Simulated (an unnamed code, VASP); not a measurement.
# CdSnO2 in VASP and in the unnamed code

```xyz
8
Lattice="3.5107 -0.0481 -0.0154 0.0890 5.7056 0.2539 0.0641 0.8918 7.7246" Properties=species:S:1:pos:R:3 pbc="T T T"
Cd    1.8209    2.9928    3.0865
Cd    0.0430    0.7270    4.7578
Sn    1.8463    3.4990    6.6151
Sn    3.6177    5.8788    1.4678
O     0.0984    4.3969    5.6810
O     1.8180    2.0154    5.1590
O     1.8541    5.0297    2.4178
O     3.5567    1.6576    2.6669
```

Change from the starting cell: the structure that the rattled cell fell into.

Alike in both runs: functional PBE; k mesh 6 × 4 × 4; occupations gaussian, width 0.1 eV; no spin polarisation.

The unnamed code relaxed the structure, and its values are those at the end. VASP's run is a single point on that final structure, the one shown.

|  | VASP | unnamed code |
| --- | --- | --- |
| version | VASP 6.6.1 | unnamed code |
| potentials or method | VASP PAW PBE potentials, release 64 (Cd, Sn_d, O), cutoff 520 eV | scalar-relativistic, plane waves, PAW |
| valence electrons in the cell | 76 | 92 |

|  | VASP | unnamed code | unnamed code less VASP |
| --- | --- | --- | --- |
| gap on the k mesh at the Fermi level (eV) | 1.15 | 1.15 | +0.003 |
| least direct gap on the mesh (eV) | 1.50 | 1.51 | +0.003 |
| pressure (GPa) | 0.6 | 0.0 | -0.59 |
| rms of the force components (eV/Å) | 0.032 | 0.013 | -0.0189 |

With one functional, cell and mesh, what is left measures potentials, basis and numerics. VASP's potentials hold 76 valence electrons a cell and the unnamed code's 92, so a difference there can come from the potentials and not from the codes.

Cost of the runs:

|  | VASP | unnamed code |
| --- | --- | --- |
| wall time | not given | 198 s |
| run on | 1 core | 1 thread |
| processor | Intel Xeon Platinum 8259CL (Skylake/Cascade Lake) | Intel Xeon 6975P-C (Granite Rapids) |
| launch command | `mpirun -np 1 vasp_std > vasp.out` | `dft run input.yaml --threads 1 --pin off --max-ram 2048MiB --backend cpu --events-out ev --progress --plain --runs-dir out` |

Each time is that of a single run on a shared host, so it is rough. The unnamed code's time covers its whole relaxation, of 10 steps. The unnamed code was a development build. These times show the scale of the cost.
